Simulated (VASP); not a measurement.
The system is Al4FeCo3.

```
Al Fe Co
1.0
    -2.85419    2.85419    2.85419
     2.85419   -2.85419    2.85419
     2.85419    2.85419   -2.85419
Al Fe Co
4 1 3
Direct
  0.00000 0.50000 0.00000
  0.50000 0.50000 0.50000
  0.00000 0.00000 0.50000
  0.50000 0.00000 0.00000
  0.00000 0.00000 0.00000
  0.50000 0.00000 0.50000
  0.50000 0.50000 0.00000
  0.00000 0.50000 0.50000
```

Base run:

| Item | Value |
| --- | --- |
| Program | VASP 6.6.1 |
| Functional | PBE |
| Potentials or basis | VASP PAW PBE potentials, release 64 (Al, Fe, Co) |
| Cutoff | 520 eV |
| k mesh | 10 × 10 × 10 |
| Occupations | gaussian, width 0.1 eV |
| Spin | no spin polarisation |

Its results: band gap on the k mesh zero (an odd number of electrons rules out a gap without spin polarisation); pressure 0.0 GPa.

The run is repeated on the same cell with these changes: functional from PBE to r2SCAN; further incar settings from ALGO = Fast; EDIFF = 1e-06; NBANDS = 34 to ALGO = Normal; EDIFF = 1e-06; NBANDS = 34. What comes out?

Band gap on the k mesh zero (an odd number of electrons rules out a gap without spin polarisation); pressure -5.8 GPa.

Caveats: the run has no spin polarisation; the cell stands under tension (at least some runs); the PAW data sets were made with another functional, which shifts forces and pressure a little (at least some runs).

Wall-clock times with 8 atoms in the input: PBE single point, 2.1 min; r2SCAN single point, 7.8 min. They ran on one MPI rank of AMD EPYC 9R45 (Zen 5). Launch command: `mpirun -np 1 vasp_std > vasp.out`. Each time covers all that its run computed. The hosts were shared with other jobs.
